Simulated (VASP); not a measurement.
V:

```
V
1.0
    -0.07565    2.04813    1.85486
     1.90213    0.02634    1.75288
     1.88239    1.92639    0.04608
V
1
Direct
  0.00000 0.00000 0.00000
```

Base run:

* Program: VASP 6.6.1
* Functional: PBE
* Potentials or basis: VASP PAW PBE potentials, release 64 (V_sv)
* Cutoff: 520 eV
* k mesh: 10 × 10 × 10
* Occupations: fermi-dirac, width 0.05 eV
* Spin: collinear spin, ferromagnetic start
* Starting moments: [3.0] μB
* Fixed moment: 3 μB

Its results: pressure 42.9 GPa; site moments V +2.54 μB.

Task: The run is repeated on the same cell with these changes: fixed moment from 3 μB to 2.5 μB; moments at the start from [3.0] to [2.5]. What comes out?

Result: Pressure 30.6 GPa; site moments V +2.12 μB.

Caveats: the total moment is fixed, so each spin has its own Fermi level and the state may be an excited one; the stress differs along the axes, from 39 to 49 GPa (at least some runs); the stress differs along the axes, from 27 to 35 GPa (at least some runs).

Of two timed runs behind this (PBE single point), the shorter needed 3.6 min of wall time and the longer 4 min, on one MPI rank of Intel Xeon 8259CL. Launch command: `mpirun -np 1 vasp_std > vasp.out`. The hosts were shared, so the times are rough.
